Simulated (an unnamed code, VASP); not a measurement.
One calculation of Si3N4, two programs

The input INCAR:

```
SYSTEM = Si3N4
ALGO = Normal ; EDIFF = 1E-7
EDIFFG = -0.02 ; ENCUT = 520
GGA = PE ; IBRION = 2
ISIF = 2 ; ISMEAR = -1
KPAR = 4 ; LASPH = .TRUE.
LCHARG = .FALSE. ; LREAL = .FALSE.
LWAVE = .FALSE. ; NELM = 100
NSW = 80 ; PREC = Accurate
SIGMA = 0.02
```

The input KPOINTS:

```
k-points
0
G
  4 4 9
  0 0 0
```

File POSCAR:

```
Si3N4
1.0
    7.7172351789      0.0000000000      0.0000000000
   -3.8586175894      6.6833217119      0.0000000000
    0.0000000000      0.0000000000      2.9517386071
Si N
6 8
Direct
    0.1740483666      0.7679428916      0.2500000000
    0.4061054750      0.1740483666      0.7500000000
    0.2320571084      0.4061054750      0.2500000000
    0.8259516334      0.2320571084      0.7500000000
    0.5938945250      0.8259516334      0.2500000000
    0.7679428916      0.5938945250      0.7500000000
    0.3333333333      0.6666666667      0.2500000000
    0.6666666667      0.3333333333      0.7500000000
    0.3297879503      0.0300001295      0.2500000000
    0.2997878208      0.3297879503      0.7500000000
    0.9699998705      0.2997878208      0.2500000000
    0.6702120497      0.9699998705      0.7500000000
    0.7002121792      0.6702120497      0.2500000000
    0.0300001295      0.7002121792      0.7500000000
```

Input for the unnamed code:

```yaml
crystal:
  lattice:
    - [7.7172351789, 0.0, 0.0]
    - [-3.8586175894, 6.6833217119, 0.0]
    - [0.0, 0.0, 2.9517386071]
  atoms:
    - { symbol: Si, position: [0.1740483666, 0.7679428916, 0.25] }
    - { symbol: Si, position: [0.406105475, 0.1740483666, 0.75] }
    - { symbol: Si, position: [0.2320571084, 0.406105475, 0.25] }
    - { symbol: Si, position: [0.8259516334, 0.2320571084, 0.75] }
    - { symbol: Si, position: [0.593894525, 0.8259516334, 0.25] }
    - { symbol: Si, position: [0.7679428916, 0.593894525, 0.75] }
    - { symbol: "N", position: [0.3333333333, 0.6666666667, 0.25] }
    - { symbol: "N", position: [0.6666666667, 0.3333333333, 0.75] }
    - { symbol: "N", position: [0.3297879503, 0.0300001295, 0.25] }
    - { symbol: "N", position: [0.2997878208, 0.3297879503, 0.75] }
    - { symbol: "N", position: [0.9699998705, 0.2997878208, 0.25] }
    - { symbol: "N", position: [0.6702120497, 0.9699998705, 0.75] }
    - { symbol: "N", position: [0.7002121792, 0.6702120497, 0.25] }
    - { symbol: "N", position: [0.0300001295, 0.7002121792, 0.75] }
kpoints:
  mp_grid: { grid: [4, 4, 9] }
scf:
  occupations: { method: fermi_dirac, width: 0.02 }
hamiltonian:
  xc: pbe
  pseudopotentials: { kind: paw }
output:
  forces: true
  stress: true
  populations: true
  efg:
    quadrupole_moments_barn: { "N": 0.02044 }
    contact_densities: true
relax:
  f_tol: 0.02
  max_steps: 60
```

Change from the starting cell: volume scaled by 1.04, ions relaxed.

Alike in both runs: task relaxation of the atoms; functional PBE; k mesh 4 × 4 × 9; occupations fermi-dirac, width 0.02 eV; no spin polarisation.

|  | VASP | unnamed code |
| --- | --- | --- |
| version | VASP 6.6.1 | unnamed code |
| potentials or method | VASP PAW PBE potentials, release 64 (Si, N) | plane-wave PAW, scalar-relativistic |
| plane-wave cutoff (eV) | 520 | 420 |
| valence electrons in the cell | 64 | 64 |

```tsv
	VASP	unnamed code	unnamed code less VASP
gap on the k mesh at the Fermi level, each at its own relaxed structure (eV)	4.15	4.16	+0.010
```

The unnamed code's warnings: stress scf threshold loose.

Time and hardware:

|  | unnamed code | VASP |
| --- | --- | --- |
| wall time | 7.3 s | not given |
| run on | 4 threads | 4 cores (one MPI rank each) |
| processor | Arm Neoverse V1 | virtual AMD Turin |
| launch command | `dft run input.yaml --threads 4 --pin off --max-ram 8192MiB --backend cpu --events-out ev --progress --plain --runs-dir out` | `mpirun -np 4 vasp_std > vasp.out` |

Each time is that of a single run on a host shared with other jobs, which can slow it. The unnamed code's time covers its whole relaxation, of 3 steps. The unnamed code was a development build. These times show the scale of the cost.
